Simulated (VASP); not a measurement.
Input of a VASP 6.6.1 run:

Contents of INCAR:

```
PREC = Accurate
ENCUT = 520
EDIFF = 1E-7
ISMEAR = 0
SIGMA = 0.15
LREAL = F
LASPH = T
NELM = 100
ALGO = Normal
ISIF = 2
LWAVE = F
LCHARG = T
GGA = PE
IVDW = 12
LELF = T
LVHAR = T
NBANDS = 22
```

KPOINTS

```
regular mesh
0
Gamma
  12 12 12
```

POSCAR

```
GaSb3
1.0
    0.0000000000      3.7507012235      3.4506451257
    3.7507012235      0.0000000000      3.4506451257
    3.7507012235      3.7507012235      0.0000000000
Ga Sb
1 3
Direct
    0.0000000000      0.0000000000      0.0000000000
    0.2500000000      0.2500000000      0.2500000000
    0.7500000000      0.7500000000      0.7500000000
    0.5000000000      0.5000000000      0.5000000000
```

Potentials or basis: VASP PAW PBE potentials, release 64 (Ga_d, Sb).

The run is started by

```bash
$ cat potpaw_PBE.64/Ga_d/POTCAR potpaw_PBE.64/Sb/POTCAR > POTCAR
$ mpirun -np 1 vasp_std > vasp.out
```

**Question.** What does it give for the pressure?

**Answer.** 0.4 GPa.

**Question.** Estimate the band gap on the k mesh.

**Answer.** Zero (bands 14 and 15 overlap by 4.42 eV).

**Question.** Predict the dispersion energy per atom.

**Answer.** -0.479 eV.

Stress tensor (GPa, compression positive):
```
0.27 0.00 0.00
0.00 0.27 0.00
0.00 0.00 0.79
```

Caveat: spin-orbit coupling is left out, which moves the levels of the heavy elements.

Cost: the PBE+D3(BJ) single point behind this (4 atoms in its input) took 4.4 min (wall time) on one MPI rank of Intel Xeon Platinum 8488C (Sapphire Rapids). The host was shared with other jobs.
